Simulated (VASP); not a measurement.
Crystal: C.

```
C
1.0
     2.50984    0.00000    0.00000
    -1.25492    2.17359    0.00000
     0.00000    0.00000    8.28025
C
8
Direct
  0.00000 0.00000 0.00081
  0.33333 0.66667 0.24925
  0.00000 0.00000 0.50081
  0.66667 0.33333 0.74925
  0.00000 0.00000 0.18669
  0.33333 0.66667 0.43825
  0.00000 0.00000 0.68669
  0.66667 0.33333 0.93825
```

Base run:

```yaml
Program: VASP 6.6.1
Functional: r2SCAN
Potentials_or_basis: VASP PAW PBE potentials, release 64 (C)
Cutoff: 520 eV
k_mesh: 12 × 12 × 4
Occupations: gaussian, width 0.01 eV
Spin: no spin polarisation
```

Its results: band gap on the k mesh 4.78 eV (least direct gap 5.55 eV); pressure 1.1 GPa; largest force 0.007 eV/Å.

The run is repeated on the same cell with these changes: functional from r2SCAN to PBE; occupations from gaussian, width 0.01 eV to fermi-dirac, width 0.02 eV. What comes out?

Band gap on the k mesh 4.56 eV (least direct gap 5.32 eV); pressure 4.9 GPa; largest force 0.025 eV/Å.

Caveats: the PAW data sets were made with another functional, which shifts forces and pressure a little (at least some runs); the cell stands under pressure (at least some runs).

A k mesh can miss the band edges.

Wall time of the runs with 8 atoms in the input: PBE single point, 47 s; r2SCAN single point, 2.8 min. They ran on one MPI rank of Intel Xeon Platinum 8259CL (Skylake/Cascade Lake). Launch command: `mpirun -np 1 vasp_std > vasp.out`. The times give a sense of scale, and aren't a controlled comparison. The hosts were shared with other jobs, which can slow a run.
